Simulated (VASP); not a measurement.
Write the native input for VASP 6.6.1 that does the following.

* Task: single point
* Functional: PBE
* Potentials or basis: VASP PAW PBE potentials, release 64 (Si, Se)
* Cutoff: 520 eV
* k mesh: 4 × 4 × 3
* Occupations: tetrahedron
* Spin: no spin polarisation
* Dipole correction: no
* Further INCAR settings: ALGO = Normal; EDIFF = 1e-06; NBANDS = 32

The structure of SiSe3 lies in POSCAR:

```
SiSe3
1.0
    2.9172003717      5.0527392597      0.0000000000
   -2.9172003717      5.0527392597      0.0000000000
    0.0000000000      0.0000000000      8.7543854592
Si Se
2 6
Direct
    0.6666666667      0.6666666667      0.2500000000
    0.3333333333      0.3333333333      0.7500000000
    0.2852708049      1.0479620068      0.2500000000
   -0.0479620068      0.3332328117      0.7500000000
    0.6667671883      0.2852708049      0.2500000000
    0.7147291951     -0.0479620068      0.7500000000
    1.0479620068      0.6667671883      0.2500000000
    0.3332328117      0.7147291951      0.7500000000
```

One way to write it, as run:

INCAR

```
SYSTEM = SiSe3
ALGO = Normal
EDIFF = 1E-6
ENCUT = 520
GGA = PE
ISIF = 2
ISMEAR = -4
LASPH = .True.
LCHARG = .True.
LELF = .True.
LREAL = .False.
LVHAR = .True.
LWAVE = .False.
NBANDS = 32
NELM = 80
PREC = Accurate
SIGMA = 0.1
```

KPOINTS

```
k-points
0
Gamma
  4 4 3
  0 0 0
```

Potentials or basis: VASP PAW PBE potentials, release 64 (Si, Se).

Launch:

```console
$ cat potpaw_PBE.64/Si/POTCAR potpaw_PBE.64/Se/POTCAR > POTCAR
$ mpirun -np 1 vasp_std > vasp.out
```

It gave:

```json
{"Pressure": "0.1 GPa", "Largest force": "0.020 eV/Å", "Band gap on the k mesh": "zero (bands 22 and 23 overlap by 1.01 eV)"}
```

Caveat: this functional lacks dispersion, which binds layers or chains, so the pressure and a relaxed spacing across them are unreliable; tetrahedron occupations give inexact forces and stress in metals.

Wall time 41 s on 1 thread of Intel(R) Xeon(R) 6975P-C (Granite Rapids), with other jobs on the host, peak memory 0.4 GiB.
